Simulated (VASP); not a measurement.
TiTe2, 3 atoms in the cell. Symmetry: R3m, No. 160, trigonal system. Conventional cell: a = 3.760 Å, b = 3.760 Å, c = 20.445 Å, α = 90.00°, β = 90.00°, γ = 120.00°. Ti (site symmetry 3m) has 6 Te at 2.78 to 2.80 Å and 6 Ti at 3.76 Å within 3.8 Å. Te (site symmetry 3m) has 3 Ti at 2.80 Å and 7 Te at 3.50 to 3.76 Å within 3.8 Å. Within 3.8 Å of Te (site symmetry 3m) lie 3 Ti at 2.78 Å and 7 Te at 3.50 to 3.76 Å. 

| Property | Result |
| --- | --- |
| Program | VASP 6.6.1 |
| Task | single point |
| Functional | HSE06 |
| Potentials or basis | VASP PAW PBE potentials, release 64 (Ti_sv, Te) |
| Cutoff | 450 eV |
| k mesh | 4 × 4 × 4 |
| Occupations | fermi-dirac, width 0.02 eV |
| Spin | no spin polarisation |
| Dipole correction | no |
| Grid for exact exchange (PRECFOCK) | Normal |
| Second try | timeout |
| Further INCAR settings | ALGO = Normal; EDIFF = 1e-06; NBANDS = 19 |
| Share of exact exchange | 0.25 |
| Screening parameter | 0.2079 1/Å |

Potentials or basis: VASP PAW PBE potentials, release 64 (Ti_sv, Te).

Command:

```sh
$ cat potpaw_PBE.64/Ti_sv/POTCAR potpaw_PBE.64/Te/POTCAR > POTCAR
$ cp INCAR.step1 INCAR
$ mpirun -np 8 vasp_std > vasp.out
$ cp INCAR.step2 INCAR
$ mpirun -np 8 vasp_std > vasp.out
```

Hardware: 8 MPI ranks on Intel(R) Xeon(R) Platinum 8259CL CPU @ 2.50GHz (Skylake/Cascade Lake), on a shared host.

Problem. Estimate the wall time of this run.

Solution. Wall time 35 min on 8 MPI ranks on Intel(R) Xeon(R) Platinum 8259CL CPU @ 2.50GHz (Skylake/Cascade Lake), on a shared host, peak memory 0.47 GiB a rank. Counts: k points 13.
